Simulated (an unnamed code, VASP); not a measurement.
## AlGa3N2 in VASP and in the unnamed code

```
Al Ga N
1.0
     4.46018    0.00000    0.00000
     0.00000    3.21043    0.00000
    -0.56460    0.00000    5.96664
Al Ga N
1 3 2
Cartesian
  0.9643 1.6052 4.7586
  3.6741 0.0000 0.1895
  1.4491 1.6052 2.0074
  3.6587 0.0000 3.4932
  0.3944 1.6052 0.3505
  2.5977 0.0000 1.8798
```

Change from the starting cell: species swapped into the Ag3AuS2 type (P1, No. 1).

Alike in both runs: task single point; functional PBE; k mesh 4 × 6 × 4; occupations gaussian, width 0.1 eV; collinear spin.

```csv
,VASP,unnamed code
version,VASP 6.6.1,unnamed code
potentials or method,"VASP PAW PBE potentials, release 64 (Al, Ga_d, N)","scalar-relativistic, plane waves, PAW"
plane-wave cutoff (eV),600,420
valence electrons in the cell,52,52
```

```csv
,VASP,unnamed code,unnamed code less VASP
gap on the k mesh at the Fermi level (eV),none,none,-
pressure (GPa),0.0,0.1,+0.05
"traceless stress, the component that is largest in VASP (GPa)",-0.19,-0.17,+0.019
rms of the force components (eV/Å),0.017,0.015,-0.0014
net moment per atom (μB),0.00,0.00,0.000
```

Atom by atom the forces differ by 0.007 eV/Å (rms over components). A gap of «none» marks a metal or a gap that the smearing closes. The unnamed code's warnings: seeded moment not kept.

Cost of the runs:

|  | VASP | unnamed code |
| --- | --- | --- |
| wall time | not given | 29 s |
| run on | 1 core | 1 thread |
| processor | Intel Xeon 8259CL | Intel Xeon at 2.7 GHz |
| launch command | `mpirun -np 1 vasp_std > vasp.out` | `dft run input.yaml --threads 1 --pin off --max-ram 2560MiB --backend cpu --events-out ev --progress --plain --runs-dir out` |

Each run was timed once on a host shared with other jobs, which can slow it. A run may also have computed things that aren't shown. The unnamed code was a development build. These times show the scale of the cost.
